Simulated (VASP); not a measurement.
Here is a VASP 6.6.1 calculation.

The input INCAR:

```
PREC = Accurate
ENCUT = 600
EDIFF = 1E-7
ISMEAR = -1
SIGMA = 0.05
LREAL = F
LASPH = T
NELM = 120
ALGO = Normal
ISIF = 3
LWAVE = F
LCHARG = F
GGA = PS
IBRION = 2
NSW = 80
EDIFFG = -0.01
GGA_COMPAT = F
NELMIN = 4
```

File KPOINTS:

```
regular mesh
0
Gamma
  6 6 6
```

File POSCAR:

```
CuAu3
1.0
    0.0000000000      3.1639240070      3.1639240070
    3.1639240070      0.0000000000      3.1639240070
    3.1639240070      3.1639240070      0.0000000000
Cu Au
1 3
Direct
    0.0000000000      0.0000000000      0.0000000000
    0.5000000000      0.5000000000      0.5000000000
    0.2500000000      0.2500000000      0.2500000000
    0.7500000000      0.7500000000      0.7500000000
```

Potentials or basis: VASP PAW PBE potentials, release 64 (Cu, Au).

Command:

```sh
$ cat potpaw_PBE.64/Cu/POTCAR potpaw_PBE.64/Au/POTCAR > POTCAR
$ mpirun -np 1 vasp_std > vasp.out
```

(1) Estimate the band gap on the k mesh.

Answers

(1) zero (bands 22 and 23 overlap by 4.75 eV).

Caveat: the relaxation stopped at its first step, so nothing moved; spin-orbit coupling is left out, which moves the levels of the heavy elements.

Run time: the PBEsol cell relaxation behind this (4 atoms in its input) took 78 s of wall time on one MPI rank of Intel Xeon 8481C. The host was shared, so the time is rough.
